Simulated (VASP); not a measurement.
Here is a VASP 6.6.1 calculation.

INCAR

```
SYSTEM = SrAlO4
  PREC = Accurate
  ENCUT = 600
  EDIFF = 1E-7
  ISMEAR = 0
  SIGMA = 0.2
  LREAL = .False.
  LASPH = .True.
  NELM = 120
  ALGO = Normal
  ISIF = 3
  LWAVE = .False.
  LCHARG = .False.
  GGA = PE
  IBRION = 2
  NSW = 36
  EDIFFG = -0.08
  GGA_COMPAT = .False.
  NELMIN = 4
```

The input KPOINTS:

```
Automatic mesh
0
Gamma
  4 4 4
  0 0 0
```

Contents of POSCAR:

```
SrAlO4
1.0
    0.0000000000      3.3737989600      3.3737989600
    3.3737989600      0.0000000000      3.3737989600
    3.3737989600      3.3737989600      0.0000000000
Sr Al O
1 1 4
Direct
    0.7500000000      0.7500000000      0.7500000000
    0.0000000000      0.0000000000      0.0000000000
    0.3738996800      0.3738996800      0.8783009600
    0.8783009600      0.3738996800      0.3738996800
    0.3738996800      0.3738996800      0.3738996800
    0.3738996800      0.8783009600      0.3738996800
```

Potentials or basis: VASP PAW PBE potentials, release 64 (Sr_sv, Al, O).

Command:

```sh
$ cat potpaw_PBE.64/Sr_sv/POTCAR potpaw_PBE.64/Al/POTCAR potpaw_PBE.64/O/POTCAR > POTCAR
$ mpirun -np 1 vasp_std > vasp.out
```

(1) What does it give for the relaxed cell?

(2) What does it give for the relaxed volume?

## Answers

(1) a = 4.678 Å, b = 4.678 Å, c = 4.678 Å, α = 60.00°, β = 60.00°, γ = 60.00°.

(2) 12.07 Å³/atom.

Caveat: the k points lie up to 0.41 Å⁻¹ apart in the final cell, too coarse for converged energies and pressures of a metal; an odd number of electrons without spin polarisation forces a metal; a magnetic or distorted state may lie lower.

Time and hardware: the PBE cell relaxation behind this (6 atoms in its input) took 2.5 min of wall time on one MPI rank of Intel Xeon (Emerald Rapids). The host was shared with other jobs, which can slow a run.
